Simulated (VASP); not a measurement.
AlCo (rocksalt type):

```
CELL_PARAMETERS angstrom
0.00000 2.41380 2.41380
2.41380 0.00000 2.41380
2.41380 2.41380 0.00000
ATOMIC_POSITIONS crystal
Co 0.00000 0.00000 0.00000
Al 0.50000 0.50000 0.50000
```

- Program: VASP 6.6.1
- Task: relaxation of cell and atoms
- Functional: PBEsol
- Potentials or basis: VASP PAW PBE potentials, release 64 (Co, Al)
- Cutoff: 600 eV
- k mesh: 15 × 15 × 15
- Occupations: fermi-dirac, width 0.05 eV
- Spin: no spin polarisation

At the start: pressure -6.9 GPa; volume 14.06 Å³/atom.

Question: How do energy, volume and symmetry change on relaxing?

Answer: Over 3 steps the energy falls by 18.2 meV/atom and the volume is 13.26 Å³/atom (-5.7 %); space group Fm-3m (No. 225, to 0.1 Å) before and after.

Step by step:
```
step  energy change (eV)  largest force (eV/Å)  pressure (GPa)  volume (Å³)
   1              0.0000                0.0000           -6.90        28.13
   2             -0.0265                0.0000            4.20        25.73
   3             -0.0365                0.0000           -0.03        26.52
```

Final structure:
```yaml
crystal:
  lattice:
    - [0.00000, 2.36682, 2.36682]
    - [2.36682, 0.00000, 2.36682]
    - [2.36682, 2.36682, 0.00000]
  atoms:
    - { symbol: Co, position: [0.00000, 0.00000, 0.00000] }
    - { symbol: Al, position: [0.50000, 0.50000, 0.50000] }
```

Caveat: the PAW data sets were made with another functional, which shifts forces and pressure a little; the run has no spin polarisation.

Timing: the PBEsol cell relaxation behind this (2 atoms in its input) needed 2.1 min (wall time) on one MPI rank of Intel Xeon 8481C. Command: `mpirun -np 1 vasp_std > vasp.out`. The host was shared with other jobs.
